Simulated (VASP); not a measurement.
# P (Pm-3m) in VASP: relaxation of cell and atoms with LDA

Aim: the relaxation of cell and atoms of P with LDA.

All numbers are computed with VASP 6.6.1; they aren't measurements. Logs are shortened: lines on timing, memory, paths and dates and some standing lists are left out, and cuts for length are marked.

## Step 1: The cell of the first run

The structure is cubic, space group Pm-3m (No. 221). Conventional cell: a = 2.530 Å, b = 2.530 Å, c = 2.530 Å, α = 90.00°, β = 90.00°, γ = 90.00°. P (site symmetry m-3m) has 6 P at 2.53 Å within 3.3 Å.

This isn't the form of P at room conditions, which is orthorhombic.

## Step 2: Relaxation of cell and atoms, LDA

The input, INCAR:

```
SYSTEM = P
PREC = Accurate ; ENCUT = 600
EDIFF = 1E-6 ; ISMEAR = -1
SIGMA = 0.02 ; LREAL = .False.
LASPH = .True. ; NELM = 100
ALGO = Normal ; ISIF = 3
LWAVE = .False. ; LCHARG = .False.
GGA = CA ; IBRION = 2
NSW = 80 ; EDIFFG = -0.01
```

The input, KPOINTS:

```
Automatic mesh
0
Gamma
  17 17 17
  0 0 0
```

The input, POSCAR:

```
P
1.0
    2.5300000000      0.0000000000      0.0000000000
    0.0000000000      2.5300000000      0.0000000000
    0.0000000000      0.0000000000      2.5300000000
P
1
Direct
    0.0000000000      0.0000000000      0.0000000000
```

Potentials or basis: VASP PAW LDA potentials, release 64 (P).

On the command line:

```bash
> cat potpaw_LDA.64/P/POTCAR > POTCAR
> mpirun -np 1 vasp_std > vasp.out
```

OUTCAR:

```text
SYSTEM = P
   PREC = Accurate
   ENCUT = 600
   EDIFF = 1E-6
   ISMEAR = -1
   LREAL = .False.
   LASPH = .True.
   NELM = 100
   ISIF = 3
   GGA = CA
   IBRION = 2
   NSW = 80
   EDIFFG = -0.01

 ion  position               nearest neighbor table
   1  0.000  0.000  0.000-

  LATTYP: Found a simple cubic cell.
 ALAT       =     2.5300000000

  Lattice vectors:

 A1 = (   2.5300000000,   0.0000000000,   0.0000000000)
 A2 = (   0.0000000000,   2.5300000000,   0.0000000000)
 A3 = (   0.0000000000,   0.0000000000,   2.5300000000)

Analysis of symmetry for initial positions (statically):
=====================================================================
 Subroutine PRICEL returns:
 Original cell was already a primitive cell.

 Routine SETGRP: Setting up the symmetry group for a
 simple cubic supercell.

 Subroutine GETGRP returns: Found 48 space group operations
 (whereof 48 operations were pure point group operations)
 out of a pool of 48 trial point group operations.

The static configuration has the point symmetry O_h .

Analysis of symmetry for dynamics (positions and initial velocities):
=====================================================================
 Subroutine PRICEL returns:
 Original cell was already a primitive cell.

 Routine SETGRP: Setting up the symmetry group for a
 simple cubic supercell.

 Subroutine GETGRP returns: Found 48 space group operations
 (whereof 48 operations were pure point group operations)
 out of a pool of 48 trial point group operations.

The dynamic configuration has the point symmetry O_h .

 Subroutine INISYM returns: Found 48 space group operations
 (whereof 48 operations are pure point group operations),
 and found     1 'primitive' translations

----------------------------------------------------------------------------------------

                                     Primitive cell

  volume of cell :      16.1943

  direct lattice vectors                    reciprocal lattice vectors
     2.530000000  0.000000000  0.000000000     0.395256917  0.000000000  0.000000000
     0.000000000  2.530000000  0.000000000     0.000000000  0.395256917  0.000000000
     0.000000000  0.000000000  2.530000000     0.000000000  0.000000000  0.395256917

  length of vectors
     2.530000000  2.530000000  2.530000000     0.395256917  0.395256917  0.395256917

  position of ions in fractional coordinates (direct lattice)
     0.000000000  0.000000000  0.000000000

  ion indices of the primitive-cell ions
   primitive index   ion index
                 1           1

----------------------------------------------------------------------------------------

 KPOINTS: Automatic mesh

Automatic generation of k-mesh.
 Grid dimensions read from file:
 generate k-points for:   17   17   17

 Generating k-lattice:

  Cartesian coordinates                     Fractional coordinates (reciprocal lattice)
     0.023250407  0.000000000  0.000000000     0.058823529  0.000000000  0.000000000
     0.000000000  0.023250407  0.000000000     0.000000000  0.058823529  0.000000000
     0.000000000  0.000000000  0.023250407     0.000000000  0.000000000  0.058823529

  Length of vectors
     0.023250407  0.023250407  0.023250407

  Shift w.r.t. Gamma in fractional coordinates (k-lattice)
     0.000000000  0.000000000  0.000000000

 Subroutine IBZKPT returns following result:
 ===========================================

 Found    165 irreducible k-points:

 Following reciprocal coordinates:
            Coordinates               Weight
  0.000000  0.000000  0.000000      1.000000
  0.058824  0.000000  0.000000      6.000000
  0.117647  0.000000  0.000000      6.000000
  0.176471  0.000000  0.000000      6.000000
  0.235294  0.000000  0.000000      6.000000
  0.294118  0.000000  0.000000      6.000000
[... 16 lines left out ...]
  0.411765  0.117647  0.000000     24.000000
  0.470588  0.117647  0.000000     24.000000
 [... further k-points ...]
   k-points           NKPTS =    165   k-points in BZ     NKDIM =    165   number of bands    NBANDS=      6
   number of dos      NEDOS =    301   number of ions     NIONS =      1
   total plane-waves  NPLWV =   8000
   dimension x,y,z NGX =    20 NGY =   20 NGZ =   20
   dimension x,y,z NGXF=    40 NGYF=   40 NGZF=   40
   ions per type =               1
   NGX,Y,Z   is equivalent  to a cutoff of  13.14, 13.14, 13.14 a.u.
   NGXF,Y,Z  is equivalent  to a cutoff of  26.28, 26.28, 26.28 a.u.
 SYSTEM =  P
   PREC   = accura    normal or accurate (medium, high low for compatibility)
   ISTART =      0    job   : 0-new  1-cont  2-samecut
   ICHARG =      2    charge: 1-file 2-atom 10-const
   ISPIN  =      1    spin polarized calculation?
   LNONCOLLINEAR =      F non collinear calculations
   LSORBIT =      F    spin-orbit coupling
   LASPH  =      T    aspherical Exc in radial PAW
   ENCUT  =  600.0 eV  44.10 Ry    6.64 a.u.   5.05  5.05  5.05*2*pi/ulx,y,z
   NELM   =    100;   NELMIN=  2; NELMDL= -5     # of ELM steps
   EDIFF  = 0.1E-05   stopping-criterion for ELM
   LREAL  =      F    real-space projection
   EDIFFG = -.1E-01   stopping-criterion for IOM
   NSW    =     80    number of steps for IOM
   IBRION =      2    ionic relax: 0-MD 1-quasi-New 2-CG
   NFREE  =      1    steps in history (QN), initial steepest desc. (CG)
   ISIF   =      3    stress and relaxation
   ISYM   =      2    0-nonsym 1-usesym 2-fastsym
   POTIM  = 0.5000    time-step for ionic-motion
   TEBEG  =    0.0;   TEEND  =   0.0 temperature during run
   PSTRESS=    0.0 pullay stress
   NELECT =       5.0000    total number of electrons
   NUPDOWN=      -1.0000    fix difference up-down
   EMIN   =  10.00;   EMAX   =-10.00  energy-range for DOS
   EFERMI =   0.00;   METHOD = LEGACY
   ISMEAR =    -1;   SIGMA  =   0.02  broadening in eV -4-tet -1-fermi 0-gaus
   EFERMI_NEDOS =   21; number of points for ismear=-14 and -15
   IALGO  =     38    algorithm
   IMIX   =      4    mixing-type and parameters
     AMIX     =   0.40;   BMIX     =  1.00
     AMIX_MAG =   1.60;   BMIX_MAG =  1.00
  volume/ion in A,a.u.               =      16.19       109.28
  Fermi-wavevector in a.u.,A,eV,Ry     =   1.106482  2.090948 16.657642  1.224302
  Thomas-Fermi vector in A             =   2.242983
   LORBIT       =      0    0 simple, 1 ext, 2 COOP (PROOUT), +10 PAW based schemes
   GGA     = CA    functional components
   LHFCALC =     F    Hartree Fock is set to
   AEXX    =    0.0000 exact exchange contribution
   IVDW    =     0    specifies the selected vdW correction
   LEPSILON=     F    determine dielectric tensor
   LRPA    =     F    only Hartree local field effects (RPA)
 conjugate gradient relaxation of ions
 non-spin polarized calculation
  energy-cutoff  :      600.00
  volume of cell :       16.19
 maximum number of plane-waves:       554
   NGX = 11   NGY = 11   NGZ = 11

--------------------------------------- Ionic step        1  -------------------------------------------

 number of electron       4.9999998 magnetization

 Free energy of the ion-electron system (eV)
  ---------------------------------------------------
  ext. energy  EPLUGINS =         0.00000000
  ---------------------------------------------------
  free energy    TOTEN  =        -5.95177077 eV

  energy without entropy =       -5.95130082  energy(sigma->0) =       -5.95153579

 E-fermi :   7.9704     XC(G=0): -10.9438

 val. band max:        7.9544186674   @ k =   0.3529   0.2353   0.0000
 cond. band min:       7.9972292969   @ k =   0.1765   0.1176   0.1176
 fundamental gap:      0.0428106295
 Fermi energy:         7.9703790719

 k-point     1 :       0.0000    0.0000    0.0000
  band No.  band energies     occupation
      1      -7.2987      2.00000
      2      12.5282      0.00000
      3      12.5282      0.00000
      4      12.5282      0.00000
      5      15.1111      0.00000
      6      15.1111      0.00000

 k-point     2 :       0.0588    0.0000    0.0000
  band No.  band energies     occupation
      1      -7.2266      2.00000
      2      11.3824      0.00000
      3      12.5834      0.00000
      4      12.5834      0.00000
      5      15.1694      0.00000
      6      16.1606      0.00000
[... 255 lines left out ...]
 POSITION                                       TOTAL-FORCE (eV/Angst)
 -----------------------------------------------------------------------------------
      0.00000      0.00000      0.00000         0.000000      0.000000      0.000000
 -----------------------------------------------------------------------------------
    total drift:                                0.000000     -0.000000      0.000000

  FREE ENERGIE OF THE ION-ELECTRON SYSTEM (eV)
  ---------------------------------------------------
  free  energy   TOTEN  =        -6.0416583832 eV

  energy  without entropy=       -6.0411460355  energy(sigma->0) =       -6.04140221

--------------------------------------- Ionic step        3  -------------------------------------------

 number of electron       5.0000001 magnetization

 Free energy of the ion-electron system (eV)
  ---------------------------------------------------
  ext. energy  EPLUGINS =         0.00000000
  ---------------------------------------------------
  free energy    TOTEN  =        -6.05699676 eV

  energy without entropy =       -6.05646141  energy(sigma->0) =       -6.05672908

 E-fermi :  10.1008     XC(G=0): -11.5668

 val. band max:       10.0516394533   @ k =   0.3529   0.2353   0.0000
 cond. band min:      10.1043898879   @ k =   0.3529   0.2353   0.0588
 fundamental gap:      0.0527504347
 Fermi energy:        10.1007532347

 k-point     1 :       0.0000    0.0000    0.0000
  band No.  band energies     occupation
      1      -6.6950      2.00000
      2      15.3591      0.00000
      3      15.3591      0.00000
      4      15.3591      0.00000
      5      16.9749      0.00000
      6      16.9749      0.00000

 k-point     2 :       0.0588    0.0000    0.0000
  band No.  band energies     occupation
      1      -6.6135      2.00000
      2      13.7843      0.00000
      3      15.4234      0.00000
      4      15.4234      0.00000
      5      17.0401      0.00000
      6      18.4503      0.00000
[... 220 lines left out ...]
 POSITION                                       TOTAL-FORCE (eV/Angst)
 -----------------------------------------------------------------------------------
      0.00000      0.00000      0.00000        -0.000000     -0.000000      0.000000
 -----------------------------------------------------------------------------------
    total drift:                               -0.000000     -0.000000      0.000000

  FREE ENERGIE OF THE ION-ELECTRON SYSTEM (eV)
  ---------------------------------------------------
  free  energy   TOTEN  =        -6.0569967587 eV

  energy  without entropy=       -6.0564614093  energy(sigma->0) =       -6.05672908

 reached required accuracy - stopping structural energy minimisation
```

Wall time 22 s (1 thread of Intel Xeon 8481C, shared host); peak memory 0.13 GiB.

What came out:

| Property | Result |
| --- | --- |
| Free energy | -6.0570 eV |
| Relaxed volume | 13.98 Å³/atom |
| Relaxed cell | a = 2.409 Å, b = 2.409 Å, c = 2.409 Å, α = 90.00°, β = 90.00°, γ = 90.00° |
| Space group after relaxing (to 0.1 Å) | Pm-3m (No. 221) |
| Energy gained by relaxing | 105.2 meV/atom |
| Ionic steps | 3 |
| Pressure after relaxing | 0.1 GPa |
| Band gap on the k mesh | zero (an odd number of electrons rules out a gap without spin polarisation) |

The path:
```csv
step,energy change (eV),largest force (eV/Å),pressure (GPa),volume (Å³)
1,0.0000,0.0000,-13.04,16.19
2,-0.0899,0.0000,7.21,13.30
3,-0.1052,0.0000,0.06,13.98
```

Final structure:
```yaml
crystal:
  lattice:
    - [2.40890, 0.00000, 0.00000]
    - [0.00000, 2.40890, 0.00000]
    - [0.00000, 0.00000, 2.40890]
  atoms:
    - { symbol: P, position: [0.00000, 0.00000, 0.00000] }
```

Caveat: an odd number of electrons without spin polarisation forces a metal; a magnetic or distorted state may lie lower.

The gap in the log of VASP goes by the Fermi energy; the results here count the filled bands.